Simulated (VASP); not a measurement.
Input of a VASP 6.6.1 run:

The input INCAR:

```
  ALGO = Normal
  EDIFF = 1E-6
  ENCUT = 500
  GGA = PE
  GGA_COMPAT = False
  ISIF = 2
  ISMEAR = 0
  ISPIN = 2
  LASPH = True
  LCHARG = True
  LELF = True
  LMAXMIX = 4
  LORBIT = 11
  LREAL = False
  LVHAR = True
  LWAVE = False
  MAGMOM = 0.75 0.75
  NBANDS = 26
  NELM = 200
  NUPDOWN = 1.5
  PREC = Accurate
  SIGMA = 0.15
```

KPOINTS

```
k-points
0
Gamma
  21 21 12
```

File POSCAR:

```
Rh
1.0
    2.8297519717      0.0000000000      0.0000000000
   -1.4148759859      2.4506370939      0.0000000000
    0.0000000000      0.0000000000      4.5539132325
Rh
2
Direct
    0.6666666667      0.3333333333      0.7500000000
    0.3333333333      0.6666666667      0.2500000000
```

Potentials or basis: VASP PAW PBE potentials, release 64 (Rh_pv).

The run is started by

```sh
$ cat potpaw_PBE.64/Rh_pv/POTCAR > POTCAR
$ mpirun -np 1 vasp_std > vasp.out
```

Problem. What does it give for the pressure?

Solution. -18.9 GPa.

Stress tensor (GPa, compression positive):
```
-18.69   0.00   0.00
  0.00 -18.69   0.00
  0.00   0.00 -19.31
```

Caveat: the cell stands under tension; the total moment is fixed, so each spin has its own Fermi level and the state may be an excited one.

A run of the PBE single point behind this (2 atoms in its input) took 2.3 min of wall time on one MPI rank of Intel Xeon 6975P-C (Granite Rapids). The host was shared with other jobs.
